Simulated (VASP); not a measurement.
Input of a VASP 6.6.1 run:

INCAR

```
SYSTEM = GaP
PREC     = Accurate       ! precision mode
ENCUT    = 400            ! plane-wave cutoff, eV
EDIFF    = 1E-6           ! SCF threshold, eV
ISMEAR   = 0              ! smearing method
SIGMA    = 0.02           ! smearing width, eV
LREAL    = .FALSE.        ! projectors in reciprocal space
LASPH    = .TRUE.         ! aspherical terms in the spheres
NELM     = 120            ! most SCF steps
ALGO     = Normal         ! electronic algorithm
ISIF     = 2              ! what is computed and relaxed
LWAVE    = .FALSE.        ! write WAVECAR
LCHARG   = .FALSE.        ! write CHGCAR
LDIPOL   = .TRUE.       
IDIPOL   = 3            
DIPOL    = 0.5 0.5 0.500
GGA      = CA             ! functional
NBANDS   = 16             ! bands
GGA_COMPAT= .FALSE.      
NELMDL   = -8
```

The input KPOINTS:

```
Automatic mesh
0
G
  9 9 1
  0 0 0
```

File POSCAR:

```
GaP
1.0
    3.7830000000      0.0000000000      0.0000000000
   -1.8915000000      3.2761741025      0.0000000000
    0.0000000000      0.0000000000     28.0000000000
Ga P
1 1
Direct
    0.3333333333      0.6666666667      0.5178571429
    0.6666666667      0.3333333333      0.4821428571
```

Potentials or basis: VASP PAW LDA potentials, release 64 (Ga_d, P).

Run with:

```bash
$ cat potpaw_LDA.64/Ga_d/POTCAR potpaw_LDA.64/P/POTCAR > POTCAR
$ mpirun -np 1 vasp_std > vasp.out
```

Problem. What does it give for the band gap on the k mesh?

Solution. 0.30 eV (least direct gap 0.83 eV).

Problem. Predict the largest force.

Solution. 2.429 eV/Å.

Forces on the atoms (eV/Å):
```
Ga   0.000  0.000 -2.429
P    0.000  0.000  2.429
```

Caveat: semilocal functionals underestimate gaps, and a narrow one can read as zero.

Run time: the LDA single point behind this (2 atoms in its input) needed 2.6 min of wall time on one MPI rank of Intel Xeon 8481C. The host was shared, so the time is rough.
